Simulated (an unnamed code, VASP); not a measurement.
# One calculation of Al2Cu, two programs

File INCAR:

```
  ALGO = Fast
  EDIFF = 1E-6
  ENCUT = 520
  GGA = PS
  ISIF = 2
  ISMEAR = 0
  KPAR = 4
  LASPH = T
  LCHARG = F
  LREAL = F
  LWAVE = F
  NBANDS = 36
  NELM = 100
  PREC = Accurate
  SIGMA = 0.15
```

The input KPOINTS:

```
k-points
0
Gamma
  13 13 5
```

The input POSCAR:

```
Al2Cu
1.0
   -2.0246315446      2.0246315446     -2.8630136682
   -2.0246315446     -2.0246315446      2.8630136682
   -1.6197052357      9.7182314139      3.4356164018
Al Cu
6 3
Direct
   -0.7333200000      0.0000000000      0.9166500000
    0.1333466667      0.6666666667      0.2499833333
    0.2000133333      0.3333333333      0.5833166667
   -0.2666533333      0.6666666667      0.7499833333
    0.6000133333      0.3333333333      0.0833166667
   -0.3333200000      0.0000000000      0.4166500000
    0.0000133333      0.3333333333      0.8333166667
   -0.1333200000      0.0000000000      0.1666500000
   -0.0666533333      0.6666666667      0.4999833333
```

Input for the unnamed code:

```yaml
crystal:
  lattice:
    - [-2.0246315446, 2.0246315446, -2.8630136682]
    - [-2.0246315446, -2.0246315446, 2.8630136682]
    - [-1.6197052357, 9.7182314139, 3.4356164018]
  atoms:
    - { symbol: Al, position: [-0.73332, 0.0, 0.91665] }
    - { symbol: Al, position: [0.1333466667, 0.6666666667, 0.2499833333] }
    - { symbol: Al, position: [0.2000133333, 0.3333333333, 0.5833166667] }
    - { symbol: Al, position: [-0.2666533333, 0.6666666667, 0.7499833333] }
    - { symbol: Al, position: [0.6000133333, 0.3333333333, 0.0833166667] }
    - { symbol: Al, position: [-0.33332, 0.0, 0.41665] }
    - { symbol: Cu, position: [1.33333e-05, 0.3333333333, 0.8333166667] }
    - { symbol: Cu, position: [-0.13332, 0.0, 0.16665] }
    - { symbol: Cu, position: [-0.0666533333, 0.6666666667, 0.4999833333] }
basis:
  ecutwfc: 420
kpoints:
  mp_grid: { grid: [13, 13, 5] }
hamiltonian:
  xc: pbesol
scf:
  occupations: { method: gaussian, width: 0.15 }
output:
  forces: true
  stress: true
  eigenvalues: true
```

Alike in both runs: task single point; functional PBEsol; k mesh 13 × 13 × 5; occupations gaussian, width 0.15 eV; no spin polarisation.

|  | VASP | unnamed code |
| --- | --- | --- |
| version | VASP 6.6.1 | unnamed code |
| potentials or method | VASP PAW PBE potentials, release 64 (Al, Cu) | scalar-relativistic, plane waves, PAW |
| plane-wave cutoff (eV) | 520 | 420 |
| valence electrons in the cell | 51 | 75 |

The unnamed code gave:

* gap on the k mesh at the Fermi level (eV): none
* pressure (GPa): 1.1
* traceless stress, the component that is largest in VASP (GPa): -3.59
* rms of the force components (eV/Å): 0.566

**Question.** Which values does VASP return?

**Answer.** gap on the k mesh at the Fermi level (eV): none; pressure (GPa): 1.6; traceless stress, the component that is largest in VASP (GPa): -3.58; rms of the force components (eV/Å): 0.566.

VASP's potentials were made for PBE, not for PBEsol. Atom by atom the forces differ by 0.003 eV/Å (rms over components). A gap of «none» marks a metal or a gap that the smearing closes. VASP's potentials hold 51 valence electrons a cell and the unnamed code's 75, so a difference there can come from the potentials and not from the codes.

How long it took:

- unnamed code: 58 s of wall time on 2 threads of an Intel Xeon Platinum 8488C (Sapphire Rapids), started by `dft run input.yaml --threads 2 --pin off --max-ram 5120MiB --backend cpu --events-out ev --progress --plain --runs-dir out`.

Each time is that of a single run on a host shared with other jobs, which can slow it. A time includes anything else that the run computed. The unnamed code was a development build. These times show the scale of the cost.
